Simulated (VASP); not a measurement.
Set up this calculation in VASP 6.6.1, as the native input.

```yaml
Task: single point
Functional: PBEsol
Dispersion: D3(BJ)
Potentials_or_basis: VASP PAW PBE potentials, release 64 (Ga_d)
Cutoff: 500 eV
k_mesh: 8 × 8 × 7
Occupations: methfessel-paxton, width 0.05 eV
Spin: no spin polarisation
Dipole_correction: no
Further_INCAR_settings: ALGO = Normal; EDIFF = 1e-06; NBANDS = 12
```

The structure of Ga lies in POSCAR:

```
Ga
1.0
    4.1079182500      0.0000000000      0.0000000000
   -2.0539591200      3.5575615600      0.0000000000
    0.0000000000      0.0000000000      4.4084838300
Ga
1
Direct
    0.0000000000      0.0000000000      0.5000000000
```

The input as run:

INCAR

```
  PREC = Accurate
  ENCUT = 500
  EDIFF = 1E-6
  ISMEAR = 1
  SIGMA = 0.05
  LREAL = F
  LASPH = T
  NELM = 120
  ALGO = Normal
  ISIF = 2
  LWAVE = F
  LCHARG = T
  GGA = PS
  IVDW = 12
  LELF = T
  LVHAR = T
  NBANDS = 12
  GGA_COMPAT = F
```

KPOINTS

```
regular mesh
0
Gamma
  8 8 7
```

Potentials or basis: VASP PAW PBE potentials, release 64 (Ga_d).

Run with:

```console
$ cat potpaw_PBE.64/Ga_d/POTCAR > POTCAR
$ mpirun -np 1 vasp_std > vasp.out
```

Results of the run:

| Property | Result |
| --- | --- |
| Pressure | -4.2 GPa |
| Dispersion energy per atom | -0.237 eV |

Caveat: the PAW data sets were made with another functional, which shifts forces and pressure a little; pairwise dispersion overbinds metals, which lowers pressure and volume.

Wall time 9.2 s on 1 thread of Intel(R) Xeon(R) 6975P-C (Granite Rapids), on a shared host, peak memory 0.19 GiB.
